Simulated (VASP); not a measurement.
## N: single point with PBEsol

Crystal: N.

```
N
1.0
     2.51947    0.00000    0.00000
    -1.25974    2.18193    0.00000
     0.00000    0.00000    2.44600
N
2
Direct
  0.66667 0.33333 0.25000
  0.33333 0.66667 0.75000
```

```
Program             : VASP 6.6.1
Task                : single point
Functional          : PBEsol
Potentials or basis : VASP PAW PBE potentials, release 64 (N)
Cutoff              : 600 eV
k mesh              : 6 × 6 × 6
Occupations         : fermi-dirac, width 0.05 eV
Spin                : no spin polarisation
```

```json
{"Pressure": "1.5 GPa", "Band gap on the k mesh": "zero (bands 5 and 6 overlap by 4.81 eV)"}
```

Stress tensor (GPa, compression positive):
```
 4.23  0.00  0.00
 0.00  4.23  0.00
 0.00  0.00 -3.88
```

Levels at points of the mesh, in eV from the Fermi level:
```
           k point  band 3  band 4  band 5  band 6  band 7  band 8
(0.00, 0.00, 0.00)   -4.76   -2.29   -2.29    2.90    2.90    6.24
(0.50, 0.00, 0.00)   -4.95   -2.17   -1.45    1.78    2.81    5.20
(0.00, 0.00, 0.50)    0.67    0.67    0.67    0.67    2.17    2.17
(0.50, 0.00, 0.50)   -8.61   -8.61   -0.71   -0.71    4.08    4.08
```

Run time: 3.5 s on 1 thread of Intel(R) Xeon(R) Platinum 8375C CPU @ 2.90GHz (Ice Lake) (shared host), peak memory 0.11 GiB.

Caveat: the k points lie up to 0.48 Å⁻¹ apart, too coarse for converged energies and pressures of a metal; the PAW data sets were made with another functional, which shifts forces and pressure a little.
